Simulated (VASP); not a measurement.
# Sn3Te (Pm-3m) in VASP: single point with PBE

Aim: the single point of Sn3Te with PBE.

Everything below comes from runs of VASP 6.6.1. Logs are shortened: lines on timing, memory, paths and dates and some standing lists are left out, and cuts for length are marked.

## Step 1: The cell of the first run

The structure is cubic, space group Pm-3m (No. 221). Conventional cell: a = 4.866 Å, b = 4.866 Å, c = 4.866 Å, α = 90.00°, β = 90.00°, γ = 90.00°. Sn (site symmetry 4/mmm) has 8 Sn at 3.44 Å and 4 Te at 3.44 Å within 4.5 Å. Te (site symmetry m-3m) has 12 Sn at 3.44 Å within 4.5 Å.

## Step 2: Single point, PBE

The input, INCAR:

```
SYSTEM = Sn3Te
PREC = Accurate
ENCUT = 500
EDIFF = 1E-6
ISMEAR = -1
SIGMA = 0.05
LREAL = .False.
LASPH = .True.
NELM = 120
ALGO = Normal
ISIF = 2
LWAVE = .False.
LCHARG = .False.
GGA = PE
NBANDS = 32
GGA_COMPAT = .False.
```

The input, KPOINTS:

```
regular mesh
0
Gamma
  4 4 4
  0 0 0
```

The input, POSCAR:

```
Sn3Te
1.0
    4.8656220000      0.0000000000      0.0000000000
    0.0000000000      4.8656220000      0.0000000000
    0.0000000000      0.0000000000      4.8656220000
Sn Te
3 1
Direct
    0.5000000000      0.5000000000      0.0000000000
    0.5000000000      0.0000000000      0.5000000000
    0.0000000000      0.5000000000      0.5000000000
    0.0000000000      0.0000000000      0.0000000000
```

Potentials or basis: VASP PAW PBE potentials, release 64 (Sn_d, Te).

Started as:

```bash
> cat potpaw_PBE.64/Sn_d/POTCAR potpaw_PBE.64/Te/POTCAR > POTCAR
> mpirun -np 1 vasp_std > vasp.out
```

OUTCAR:

```text
SYSTEM = Sn3Te
   PREC = Accurate
   ENCUT = 500
   EDIFF = 1E-6
   ISMEAR = -1
   LREAL = .False.
   LASPH = .True.
   NELM = 120
   ISIF = 2
   GGA = PE

 ion  position               nearest neighbor table
   1  0.500  0.500  0.000-   2 3.44   3 3.44   4 3.44   2 3.44   3 3.44   2 3.44   4 3.44   2 3.44
                             3 3.44   4 3.44   3 3.44   4 3.44
   2  0.500  0.000  0.500-   1 3.44   3 3.44   4 3.44   1 3.44   4 3.44   1 3.44   3 3.44   1 3.44
                             3 3.44   4 3.44   4 3.44   3 3.44
   3  0.000  0.500  0.500-   1 3.44   2 3.44   4 3.44   1 3.44   4 3.44   2 3.44   4 3.44   4 3.44
                             1 3.44   2 3.44   1 3.44   2 3.44
   4  0.000  0.000  0.000-   1 3.44   2 3.44   3 3.44   2 3.44   3 3.44   1 3.44   3 3.44   3 3.44
                             1 3.44   2 3.44   2 3.44   1 3.44

  LATTYP: Found a simple cubic cell.
 ALAT       =     4.8656220000

  Lattice vectors:

 A1 = (   4.8656220000,   0.0000000000,   0.0000000000)
 A2 = (   0.0000000000,   4.8656220000,   0.0000000000)
 A3 = (   0.0000000000,   0.0000000000,   4.8656220000)

Analysis of symmetry for initial positions (statically):
=====================================================================
 Subroutine PRICEL returns:
 Original cell was already a primitive cell.

 Routine SETGRP: Setting up the symmetry group for a
 simple cubic supercell.

 Subroutine GETGRP returns: Found 48 space group operations
 (whereof 48 operations were pure point group operations)
 out of a pool of 48 trial point group operations.

The static configuration has the point symmetry O_h .

Analysis of symmetry for dynamics (positions and initial velocities):
=====================================================================
 Subroutine PRICEL returns:
 Original cell was already a primitive cell.

 Routine SETGRP: Setting up the symmetry group for a
 simple cubic supercell.

 Subroutine GETGRP returns: Found 48 space group operations
 (whereof 48 operations were pure point group operations)
 out of a pool of 48 trial point group operations.

The dynamic configuration has the point symmetry O_h .

 Subroutine INISYM returns: Found 48 space group operations
 (whereof 48 operations are pure point group operations),
 and found     1 'primitive' translations

----------------------------------------------------------------------------------------

                                     Primitive cell

  volume of cell :     115.1901

  direct lattice vectors                    reciprocal lattice vectors
     4.865622000  0.000000000  0.000000000     0.205523569  0.000000000  0.000000000
     0.000000000  4.865622000  0.000000000     0.000000000  0.205523569  0.000000000
     0.000000000  0.000000000  4.865622000     0.000000000  0.000000000  0.205523569

  length of vectors
     4.865622000  4.865622000  4.865622000     0.205523569  0.205523569  0.205523569

  position of ions in fractional coordinates (direct lattice)
     0.500000000  0.500000000  0.000000000
     0.500000000  0.000000000  0.500000000
     0.000000000  0.500000000  0.500000000
     0.000000000  0.000000000  0.000000000

  ion indices of the primitive-cell ions
   primitive index   ion index
                 1           1
                 2           2
                 3           3
                 4           4

----------------------------------------------------------------------------------------

 KPOINTS: regular mesh

Automatic generation of k-mesh.
 Grid dimensions read from file:
 generate k-points for:    4    4    4

 Generating k-lattice:

  Cartesian coordinates                     Fractional coordinates (reciprocal lattice)
     0.051380892  0.000000000  0.000000000     0.250000000  0.000000000  0.000000000
     0.000000000  0.051380892  0.000000000     0.000000000  0.250000000  0.000000000
     0.000000000  0.000000000  0.051380892     0.000000000  0.000000000  0.250000000

  Length of vectors
     0.051380892  0.051380892  0.051380892

  Shift w.r.t. Gamma in fractional coordinates (k-lattice)
     0.000000000  0.000000000  0.000000000

 Subroutine IBZKPT returns following result:
 ===========================================

 Found     10 irreducible k-points:

 Following reciprocal coordinates:
            Coordinates               Weight
  0.000000  0.000000  0.000000      1.000000
  0.250000  0.000000  0.000000      6.000000
  0.500000  0.000000  0.000000      3.000000
  0.250000  0.250000  0.000000     12.000000
  0.500000  0.250000  0.000000     12.000000
  0.500000  0.500000  0.000000      3.000000
  0.250000  0.250000  0.250000      8.000000
  0.500000  0.250000  0.250000     12.000000
  0.500000  0.500000  0.250000      6.000000
  0.500000  0.500000  0.500000      1.000000
   k-points           NKPTS =     10   k-points in BZ     NKDIM =     10   number of bands    NBANDS=     32
   number of dos      NEDOS =    301   number of ions     NIONS =      4
   total plane-waves  NPLWV =  46656
   dimension x,y,z NGX =    36 NGY =   36 NGZ =   36
   dimension x,y,z NGXF=    72 NGYF=   72 NGZF=   72
   ions per type =               3   1
   NGX,Y,Z   is equivalent  to a cutoff of  12.30, 12.30, 12.30 a.u.
   NGXF,Y,Z  is equivalent  to a cutoff of  24.60, 24.60, 24.60 a.u.
 SYSTEM =  Sn3Te
   PREC   = accura    normal or accurate (medium, high low for compatibility)
   ISTART =      0    job   : 0-new  1-cont  2-samecut
   ICHARG =      2    charge: 1-file 2-atom 10-const
   ISPIN  =      1    spin polarized calculation?
   LNONCOLLINEAR =      F non collinear calculations
   LSORBIT =      F    spin-orbit coupling
   LASPH  =      T    aspherical Exc in radial PAW
   ENCUT  =  500.0 eV  36.75 Ry    6.06 a.u.   8.87  8.87  8.87*2*pi/ulx,y,z
   NELM   =    120;   NELMIN=  2; NELMDL= -5     # of ELM steps
   EDIFF  = 0.1E-05   stopping-criterion for ELM
   LREAL  =      F    real-space projection
   EDIFFG = 0.1E-04   stopping-criterion for IOM
   NSW    =      0    number of steps for IOM
   IBRION =     -1    ionic relax: 0-MD 1-quasi-New 2-CG
   NFREE  =      0    steps in history (QN), initial steepest desc. (CG)
   ISIF   =      2    stress and relaxation
   ISYM   =      2    0-nonsym 1-usesym 2-fastsym
   POTIM  = 0.5000    time-step for ionic-motion
   TEBEG  =    0.0;   TEEND  =   0.0 temperature during run
   PSTRESS=    0.0 pullay stress
   NELECT =      48.0000    total number of electrons
   NUPDOWN=      -1.0000    fix difference up-down
   EMIN   =  10.00;   EMAX   =-10.00  energy-range for DOS
   EFERMI =   0.00;   METHOD = LEGACY
   ISMEAR =    -1;   SIGMA  =   0.05  broadening in eV -4-tet -1-fermi 0-gaus
   EFERMI_NEDOS =   21; number of points for ismear=-14 and -15
   IALGO  =     38    algorithm
   IMIX   =      4    mixing-type and parameters
     AMIX     =   0.40;   BMIX     =  1.00
     AMIX_MAG =   1.60;   BMIX_MAG =  1.00
  volume/ion in A,a.u.               =      28.80       194.34
  Fermi-wavevector in a.u.,A,eV,Ry     =   1.222785  2.310729 20.343484  1.495204
  Thomas-Fermi vector in A             =   2.357920
   LORBIT       =      0    0 simple, 1 ext, 2 COOP (PROOUT), +10 PAW based schemes
   GGA     = PE    functional components
   LHFCALC =     F    Hartree Fock is set to
   AEXX    =    0.0000 exact exchange contribution
   IVDW    =     0    specifies the selected vdW correction
   LEPSILON=     F    determine dielectric tensor
   LRPA    =     F    only Hartree local field effects (RPA)
 non-spin polarized calculation
  energy-cutoff  :      500.00
  volume of cell :      115.19
 maximum number of plane-waves:      2968
 NGX is ok and might be reduce to    36

 number of electron      48.0000021 magnetization

 Free energy of the ion-electron system (eV)
  ---------------------------------------------------
  ext. energy  EPLUGINS =         0.00000000
  ---------------------------------------------------
  free energy    TOTEN  =       -14.34790340 eV

  energy without entropy =      -14.33385364  energy(sigma->0) =      -14.34087852

 E-fermi :   7.6827     XC(G=0): -10.0676

 val. band max:        7.5317498584   @ k =   0.5000   0.5000   0.0000
 cond. band min:       7.7042563737   @ k =   0.5000   0.5000   0.0000
 fundamental gap:      0.1725065153
 Fermi energy:         7.6827069334

 k-point     1 :       0.0000    0.0000    0.0000
  band No.  band energies     occupation
      1     -14.0718      2.00000
      2     -14.0718      2.00000
      3     -14.0718      2.00000
      4     -14.0491      2.00000
      5     -14.0491      2.00000
      6     -14.0332      2.00000
[... 24 lines left out ...]
     31      12.4383      0.00000
     32      12.8234      0.00000

 k-point     2 :       0.2500    0.0000    0.0000
  band No.  band energies     occupation
      1     -14.0672      2.00000
      2     -14.0486      2.00000
      3     -14.0486      2.00000
      4     -14.0478      2.00000
      5     -14.0356      2.00000
      6     -14.0178      2.00000
[... 24 lines left out ...]
     31      12.5995      0.00000
     32      12.9291      0.00000

 k-point     3 :       0.5000    0.0000    0.0000
  band No.  band energies     occupation
      1     -14.0620      2.00000
      2     -14.0465      2.00000
      3     -14.0178      2.00000
      4     -14.0178      2.00000
      5     -14.0146      2.00000
      6     -14.0082      2.00000
[... 24 lines left out ...]
     31      11.2510      0.00000
     32      13.8060      0.00000

 k-point     4 :       0.2500    0.2500    0.0000
  band No.  band energies     occupation
      1     -14.0509      2.00000
      2     -14.0502      2.00000
      3     -14.0410      2.00000
      4     -14.0374      2.00000
      5     -14.0198      2.00000
      6     -14.0129      2.00000
[... 164 lines left out ...]
     31      11.9510      0.00000
     32      14.9290      0.00000

 k-point     9 :       0.5000    0.5000    0.2500
  band No.  band energies     occupation
      1     -14.0504      2.00000
      2     -14.0439      2.00000
      3     -14.0439      2.00000
      4     -14.0320      2.00000
      5     -14.0089      2.00000
      6     -14.0060      2.00000
[... 24 lines left out ...]
     31      12.8708      0.00000
     32      15.2411      0.00000

 k-point    10 :       0.5000    0.5000    0.5000
  band No.  band energies     occupation
      1     -14.0612      2.00000
      2     -14.0472      2.00000
      3     -14.0472      2.00000
      4     -14.0472      2.00000
      5     -14.0175      2.00000
      6     -14.0175      2.00000
[... 24 lines left out ...]
     31      13.0358      0.00000
     32      15.4053      0.00000

------------------------ aborting loop because EDIFF is reached ----------------------------------------

  FORCE on cell =-STRESS in cart. coord.  units (eV):
  Direction    XX          YY          ZZ          XY          YZ          ZX
  --------------------------------------------------------------------------------------
  -------------------------------------------------------------------------------------
  Total       -0.0738223     -0.0738223     -0.0738223      0.0000000     -0.0000000      0.0000000
  in kB       -1.0267929     -1.0267929     -1.0267929      0.0000000     -0.0000000      0.0000000
  external PRESSURE =      -1.0267929 kB  Pullay stress =       0.0000000 kB

 VOLUME and BASIS-vectors are now :
 -----------------------------------------------------------------------------
  energy-cutoff  :      500.00
  volume of cell :      115.19
      direct lattice vectors                 reciprocal lattice vectors
     4.865622000  0.000000000  0.000000000     0.205523569  0.000000000  0.000000000
     0.000000000  4.865622000  0.000000000     0.000000000  0.205523569  0.000000000
     0.000000000  0.000000000  4.865622000     0.000000000  0.000000000  0.205523569

 POSITION                                       TOTAL-FORCE (eV/Angst)
 -----------------------------------------------------------------------------------
      2.43281      2.43281      0.00000         0.000000      0.000000      0.000000
      2.43281      0.00000      2.43281         0.000000      0.000000      0.000000
      0.00000      2.43281      2.43281         0.000000      0.000000      0.000000
      0.00000      0.00000      0.00000         0.000000      0.000000      0.000000
 -----------------------------------------------------------------------------------
    total drift:                                0.000000      0.000000      0.000000

  FREE ENERGIE OF THE ION-ELECTRON SYSTEM (eV)
  ---------------------------------------------------
  free  energy   TOTEN  =       -14.3479033989 eV

  energy  without entropy=      -14.3338536361  energy(sigma->0) =      -14.34087852
```

It took 27 s on 1 thread of Intel Xeon 8481C, shared host; peak memory 0.21 GiB.

What came out:

```
Free energy            : -14.3479 eV
Pressure               : -0.1 GPa
Band gap on the k mesh : zero (bands 24 and 25 overlap by 3.21 eV)
```

Caveat: spin-orbit coupling is left out, which moves the levels of the heavy elements.

The gap in the log of VASP goes by the Fermi energy; the results here count the filled bands.